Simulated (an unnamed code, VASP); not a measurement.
# Two plane-wave programs on CdPtC2N2

```
CELL_PARAMETERS angstrom
4.06797 0.00000 0.00000
1.57085 4.33711 0.00000
0.68305 1.78459 8.15483
ATOMIC_POSITIONS crystal
Cd 0.00000 0.00000 0.00000
Pt 0.50000 0.50000 0.50000
C 0.80680 0.19320 0.19320
C 0.19320 0.80680 0.80680
N 0.69383 0.30617 0.30617
N 0.30617 0.69383 0.69383
```

Alike in both runs: task single point; functional PBE; k mesh 4 × 4 × 2; occupations gaussian, width 0.1 eV; no spin polarisation.

|  | VASP | unnamed code |
| --- | --- | --- |
| version | VASP 6.6.1 | unnamed code |
| potentials or method | VASP PAW PBE potentials, release 64 (Cd, Pt, C, N) | scalar-relativistic, plane waves, PAW |
| plane-wave cutoff (eV) | 520 | 420 |
| valence electrons in the cell | 40 | 56 |

The unnamed code gave:

| Item | Value |
| --- | --- |
| gap on the k mesh at the Fermi level (eV) | none |
| pressure (GPa) | -2.4 |
| traceless stress, the component that is largest in VASP (GPa) | -2.87 |
| rms of the force components (eV/Å) | 0.733 |

**Question.** Estimate VASP's values.

**Answer.** gap on the k mesh at the Fermi level (eV): none; pressure (GPa): -2.0; traceless stress, the component that is largest in VASP (GPa): -2.44; rms of the force components (eV/Å): 0.835.

Atom by atom the forces differ by 0.130 eV/Å (rms over components). A gap of «none» marks a metal or a gap that the smearing closes. VASP's potentials hold 40 valence electrons a cell and the unnamed code's 56, so a difference there can come from the potentials and not from the codes.

The k mesh is coarse, so the values compare programs but aren't converged. Neither program's run includes spin-orbit coupling. Noted on VASP's run: the standard files for N, O and F lose accuracy on very short bonds.

Cost of the runs:

|  | VASP | unnamed code |
| --- | --- | --- |
| wall time | not given | 4.4 s |
| run on | 1 core | 1 thread |
| processor | AMD EPYC 7R13 (Zen 3) | Intel Xeon Platinum 8488C (Sapphire Rapids) |
| launch command | `mpirun -np 1 vasp_std > vasp.out` | `dft run input.yaml --threads 1 --pin off --max-ram 2560MiB --backend cpu --events-out ev --progress --plain --runs-dir out` |

Each time is that of a single run on a shared host, so it is rough. A time includes anything else that the run computed. The unnamed code was a development build.
